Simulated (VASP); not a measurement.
# Pb (I4/mmm) in VASP: single point with r2SCAN

Aim: the single point of Pb with r2SCAN.

Program: VASP 6.6.1. These are calculated values, not measurements. Logs are shortened: lines on timing, memory, paths and dates and some standing lists are left out, and cuts for length are marked.

## (1) The cell of the first run

The structure is tetragonal, space group I4/mmm (No. 139). The conventional cell has a = 4.219 Å, b = 4.219 Å, c = 3.509 Å, α = 90.00°, β = 90.00°, γ = 90.00°. Pb (site symmetry 4/mmm) has 14 Pb at 3.46 to 4.22 Å within 4.5 Å.

## (2) Single point, r2SCAN

Input file POSCAR:

```
Pb
1.0
   -2.1094431211      2.1094431211      1.7546702133
    2.1094431211     -2.1094431211      1.7546702133
    2.1094431211      2.1094431211     -1.7546702133
Pb
1
Direct
    0.0000000000      0.0000000000      0.0000000000
```

Input file INCAR.step1:

```
PREC = Accurate
ENCUT = 520
ISMEAR = 0
SIGMA = 0.1
LREAL = False
LASPH = True
NELM = 60
NBANDS = 13
GGA = PE
ALGO = Normal
EDIFF = 1E-4
LWAVE = True
LCHARG = False
```

Input file INCAR.step2:

```
PREC = Accurate
ENCUT = 520
EDIFF = 1E-7
ISMEAR = 0
SIGMA = 0.1
LREAL = False
LASPH = True
NELM = 60
ALGO = Normal
ISIF = 2
LWAVE = False
LCHARG = True
METAGGA = R2SCAN
LMIXTAU = True
LELF = True
LVHAR = True
NBANDS = 13
ISTART = 1
```

Input file KPOINTS:

```
Automatic mesh
0
Gamma
  16 16 16
```

Potentials or basis: VASP PAW PBE potentials, release 64 (Pb_d).

Command:

```sh
> cat potpaw_PBE.64/Pb_d/POTCAR > POTCAR
> cp INCAR.step1 INCAR
> mpirun -np 1 vasp_std > vasp.out
> cp INCAR.step2 INCAR
> mpirun -np 1 vasp_std > vasp.out
```

OUTCAR:

```text
PREC = Accurate
   ENCUT = 520
   EDIFF = 1E-7
   ISMEAR = 0
   LREAL = False
   LASPH = True
   NELM = 60
   ISIF = 2
   METAGGA = R2SCAN
   ISTART = 1

 ion  position               nearest neighbor table
   1  0.000  0.000  0.000-

  LATTYP: Found a body centered tetragonal cell.
 ALAT       =     4.2188862422
 C/A-ratio  =     0.8318167936

  Lattice vectors:

 A1 = (  -2.1094431211,   2.1094431211,   1.7546702133)
 A2 = (   2.1094431211,  -2.1094431211,   1.7546702133)
 A3 = (   2.1094431211,   2.1094431211,  -1.7546702133)

Analysis of symmetry for initial positions (statically):
=====================================================================
 Subroutine PRICEL returns:
 Original cell was already a primitive cell.

 Routine SETGRP: Setting up the symmetry group for a
 body centered tetragonal supercell.

 Subroutine GETGRP returns: Found 16 space group operations
 (whereof 16 operations were pure point group operations)
 out of a pool of 16 trial point group operations.

The static configuration has the point symmetry D_4h.

Analysis of symmetry for dynamics (positions and initial velocities):
=====================================================================
 Subroutine PRICEL returns:
 Original cell was already a primitive cell.

 Routine SETGRP: Setting up the symmetry group for a
 body centered tetragonal supercell.

 Subroutine GETGRP returns: Found 16 space group operations
 (whereof 16 operations were pure point group operations)
 out of a pool of 16 trial point group operations.

The dynamic configuration has the point symmetry D_4h.

 Subroutine INISYM returns: Found 16 space group operations
 (whereof 16 operations are pure point group operations),
 and found     1 'primitive' translations

----------------------------------------------------------------------------------------

                                     Primitive cell

  volume of cell :      31.2314

  direct lattice vectors                    reciprocal lattice vectors
    -2.109443121  2.109443121  1.754670213     0.000000000  0.237029382  0.284953831
     2.109443121 -2.109443121  1.754670213     0.237029382  0.000000000  0.284953831
     2.109443121  2.109443121 -1.754670213     0.237029382  0.237029382  0.000000000

  length of vectors
     3.460977914  3.460977914  3.460977914     0.370650258  0.370650258  0.335210167

  position of ions in fractional coordinates (direct lattice)
     0.000000000  0.000000000  0.000000000

  ion indices of the primitive-cell ions
   primitive index   ion index
                 1           1

----------------------------------------------------------------------------------------

 KPOINTS: Automatic mesh

Automatic generation of k-mesh.
 Grid dimensions read from file:
 generate k-points for:   16   16   16

 Generating k-lattice:

  Cartesian coordinates                     Fractional coordinates (reciprocal lattice)
     0.000000000  0.014814336  0.017809614     0.062500000  0.000000000  0.000000000
     0.014814336  0.000000000  0.017809614     0.000000000  0.062500000  0.000000000
     0.014814336  0.014814336  0.000000000     0.000000000  0.000000000  0.062500000

  Length of vectors
     0.023165641  0.023165641  0.020950635

  Shift w.r.t. Gamma in fractional coordinates (k-lattice)
     0.000000000  0.000000000  0.000000000

 Subroutine IBZKPT returns following result:
 ===========================================

 Found    349 irreducible k-points:

 Following reciprocal coordinates:
            Coordinates               Weight
  0.000000  0.000000  0.000000      1.000000
  0.062500  0.000000  0.000000      8.000000
  0.125000  0.000000  0.000000      8.000000
  0.187500  0.000000  0.000000      8.000000
  0.250000  0.000000  0.000000      8.000000
  0.312500  0.000000  0.000000      8.000000
[... 16 lines left out ...]
 -0.125000  0.062500  0.000000     16.000000
 -0.062500  0.062500  0.000000      4.000000
 [... further k-points ...]
   k-points           NKPTS =    349   k-points in BZ     NKDIM =    349   number of bands    NBANDS=     13
   number of dos      NEDOS =    301   number of ions     NIONS =      1
   total plane-waves  NPLWV =  21952
   dimension x,y,z NGX =    28 NGY =   28 NGZ =   28
   dimension x,y,z NGXF=    56 NGYF=   56 NGZF=   56
   ions per type =               1
   NGX,Y,Z   is equivalent  to a cutoff of  13.45, 13.45, 13.45 a.u.
   NGXF,Y,Z  is equivalent  to a cutoff of  26.90, 26.90, 26.90 a.u.
 SYSTEM =  unknown system
   PREC   = accura    normal or accurate (medium, high low for compatibility)
   ISTART =      1    job   : 0-new  1-cont  2-samecut
   ICHARG =      0    charge: 1-file 2-atom 10-const
   ISPIN  =      1    spin polarized calculation?
   LNONCOLLINEAR =      F non collinear calculations
   LSORBIT =      F    spin-orbit coupling
   LASPH  =      T    aspherical Exc in radial PAW
   ENCUT  =  520.0 eV  38.22 Ry    6.18 a.u.   6.44  6.44  6.44*2*pi/ulx,y,z
   NELM   =     60;   NELMIN=  2; NELMDL=  0     # of ELM steps
   EDIFF  = 0.1E-06   stopping-criterion for ELM
   LREAL  =      F    real-space projection
   EDIFFG = 0.1E-05   stopping-criterion for IOM
   NSW    =      0    number of steps for IOM
   IBRION =     -1    ionic relax: 0-MD 1-quasi-New 2-CG
   NFREE  =      0    steps in history (QN), initial steepest desc. (CG)
   ISIF   =      2    stress and relaxation
   ISYM   =      2    0-nonsym 1-usesym 2-fastsym
   POTIM  = 0.5000    time-step for ionic-motion
   TEBEG  =    0.0;   TEEND  =   0.0 temperature during run
   PSTRESS=    0.0 pullay stress
   NELECT =      14.0000    total number of electrons
   NUPDOWN=      -1.0000    fix difference up-down
   EMIN   =  10.00;   EMAX   =-10.00  energy-range for DOS
   EFERMI =   0.00;   METHOD = LEGACY
   ISMEAR =     0;   SIGMA  =   0.10  broadening in eV -4-tet -1-fermi 0-gaus
   EFERMI_NEDOS =   21; number of points for ismear=-14 and -15
   IALGO  =     38    algorithm
   IMIX   =      4    mixing-type and parameters
     AMIX     =   0.40;   BMIX     =  1.00
     AMIX_MAG =   1.60;   BMIX_MAG =  1.00
  volume/ion in A,a.u.               =      31.23       210.76
  Fermi-wavevector in a.u.,A,eV,Ry     =   1.252912  2.367660 21.358259  1.569788
  Thomas-Fermi vector in A             =   2.386790
   LORBIT       =      0    0 simple, 1 ext, 2 COOP (PROOUT), +10 PAW based schemes
   METAGGA = R2SCAN    functional components
   LHFCALC =     F    Hartree Fock is set to
   AEXX    =    0.0000 exact exchange contribution
   IVDW    =     0    specifies the selected vdW correction
   LEPSILON=     F    determine dielectric tensor
   LRPA    =     F    only Hartree local field effects (RPA)
 non-spin polarized calculation
 Gauss-broadening in eV      SIGMA  =   0.10
  energy-cutoff  :      520.00
  volume of cell :       31.23
 maximum number of plane-waves:       857
 NGX is ok and might be reduce to    28
   NGX = 13   NGY = 13   NGZ = 13

 number of electron      13.9999997 magnetization

 Free energy of the ion-electron system (eV)
  ---------------------------------------------------
  ext. energy  EPLUGINS =         0.00000000
  ---------------------------------------------------
  free energy    TOTEN  =       -56.25804450 eV

  energy without entropy =      -56.25579548  energy(sigma->0) =      -56.25691999

 E-fermi :   6.8957     XC(G=0): -10.7531

 val. band max:        6.8578426792   @ k =   0.5000   0.5000   0.3750
 cond. band min:       6.9066227855   @ k =  -0.2500  -0.3750   0.1250
 fundamental gap:      0.0487801062
 Fermi energy:         6.8956681601

 k-point     1 :       0.0000    0.0000    0.0000
  band No.  band energies     occupation
      1     -10.9228      2.00000
      2     -10.7891      2.00000
      3     -10.7891      2.00000
      4     -10.7501      2.00000
      5     -10.5877      2.00000
      6      -5.2248      2.00000
      7      13.5841      0.00000
      8      13.5841      0.00000
      9      15.8107      0.00000
     10      17.9937      0.00000
     11      18.4259      0.00000
     12      18.9616      0.00000
     13      18.9616      0.00000

 k-point     2 :       0.0625    0.0000    0.0000
  band No.  band energies     occupation
      1     -10.9157      2.00000
      2     -10.7886      2.00000
      3     -10.7872      2.00000
      4     -10.7434      2.00000
      5     -10.5915      2.00000
      6      -5.1366      2.00000
      7      13.2516      0.00000
      8      13.3424      0.00000
      9      15.1507      0.00000
     10      18.2220      0.00000
     11      18.4590      0.00000
     12      18.6524      0.00000
     13      18.8779      0.00000

 k-point     3 :       0.1250    0.0000    0.0000
  band No.  band energies     occupation
      1     -10.9025      2.00000
      2     -10.7902      2.00000
      3     -10.7744      2.00000
      4     -10.7221      2.00000
      5     -10.6020      2.00000
      6      -4.8718      2.00000
      7      12.2238      0.00000
      8      12.7563      0.00000
      9      13.9371      0.00000
     10      17.4039      0.00000
     11      17.7918      0.00000
     12      19.5455      0.00000
     13      19.6425      0.00000
[... 305 lines left out ...]
 k-point    23 :      -0.1250    0.0625    0.0000
  band No.  band energies     occupation
      1     -10.9052      2.00000
      2     -10.7917      2.00000
      3     -10.7676      2.00000
      4     -10.7472      2.00000
      5     -10.5970      2.00000
      6      -4.9954      2.00000
      7      11.7682      0.00000
      8      13.3792      0.00000
      9      14.7447      0.00000
     10      17.9974      0.00000
     11      18.5918      0.00000
     12      18.7851      0.00000
     13      20.2725      0.00000

 k-point    24 :      -0.0625    0.0625    0.0000
  band No.  band energies     occupation
      1     -10.9163      2.00000
      2     -10.7909      2.00000
      3     -10.7784      2.00000
      4     -10.7534      2.00000
      5     -10.5906      2.00000
      6      -5.1542      2.00000
      7      12.6337      0.00000
      8      13.6335      0.00000
      9      15.5915      0.00000
     10      18.2274      0.00000
     11      18.7164      0.00000
     12      18.7841      0.00000
     13      19.3731      0.00000

 [... further k-points ...]

------------------------ aborting loop because EDIFF is reached ----------------------------------------

  FORCE on cell =-STRESS in cart. coord.  units (eV):
  Direction    XX          YY          ZZ          XY          YZ          ZX
  --------------------------------------------------------------------------------------
  -------------------------------------------------------------------------------------
  Total       -0.0099855     -0.0099855      0.0137388      0.0000000      0.0000000      0.0000000
  in kB       -0.5122611     -0.5122611      0.7048030      0.0000000      0.0000000      0.0000000
  external PRESSURE =      -0.1065731 kB  Pullay stress =       0.0000000 kB

 VOLUME and BASIS-vectors are now :
 -----------------------------------------------------------------------------
  energy-cutoff  :      520.00
  volume of cell :       31.23
      direct lattice vectors                 reciprocal lattice vectors
    -2.109443121  2.109443121  1.754670213     0.000000000  0.237029382  0.284953831
     2.109443121 -2.109443121  1.754670213     0.237029382  0.000000000  0.284953831
     2.109443121  2.109443121 -1.754670213     0.237029382  0.237029382  0.000000000

 POSITION                                       TOTAL-FORCE (eV/Angst)
 -----------------------------------------------------------------------------------
      0.00000      0.00000      0.00000         0.000000     -0.000000      0.000000
 -----------------------------------------------------------------------------------
    total drift:                               -0.000000     -0.000000     -0.000000

  FREE ENERGIE OF THE ION-ELECTRON SYSTEM (eV)
  ---------------------------------------------------
  free  energy   TOTEN  =       -56.2580445021 eV

  energy  without entropy=      -56.2557954756  energy(sigma->0) =      -56.25691999
```

It took 13 min on 1 thread of Intel Xeon 8259CL, shared host; peak memory 0.27 GiB.

Results:

```
Free energy            : -56.2580 eV
Pressure               : 0.0 GPa
Band gap on the k mesh : zero (bands 7 and 8 overlap by 8.53 eV)
```

Stress tensor (GPa, compression positive):
```
-0.05  0.00  0.00
 0.00 -0.05  0.00
 0.00  0.00  0.07
```

Levels at points of the mesh, in eV from the Fermi level:
| k point | band 3 | band 4 | band 5 | band 6 | band 7 | band 8 | band 9 | band 10 | band 11 | band 12 |
| --- | --- | --- | --- | --- | --- | --- | --- | --- | --- | --- |
| (0.00, 0.00, 0.00) | -17.68 | -17.65 | -17.48 | -12.12 | 6.69 | 6.69 | 8.92 | 11.10 | 11.53 | 12.07 |
| (0.50, 0.00, 0.00) | -17.55 | -17.43 | -17.39 | -7.76 | -3.92 | 2.95 | 4.36 | 7.31 | 8.51 | 13.48 |
| (0.50, 0.50, 0.00) | -17.64 | -17.56 | -17.40 | -8.87 | -4.34 | 5.37 | 7.39 | 10.13 | 11.60 | 11.68 |
| (0.50, 0.50, 0.50) | -17.42 | -17.42 | -17.38 | -5.95 | -1.43 | -1.43 | 2.19 | 4.22 | 6.70 | 17.84 |

Caveat: the PAW data sets were made with another functional, which shifts forces and pressure a little; spin-orbit coupling is left out, which moves the levels of the heavy elements.
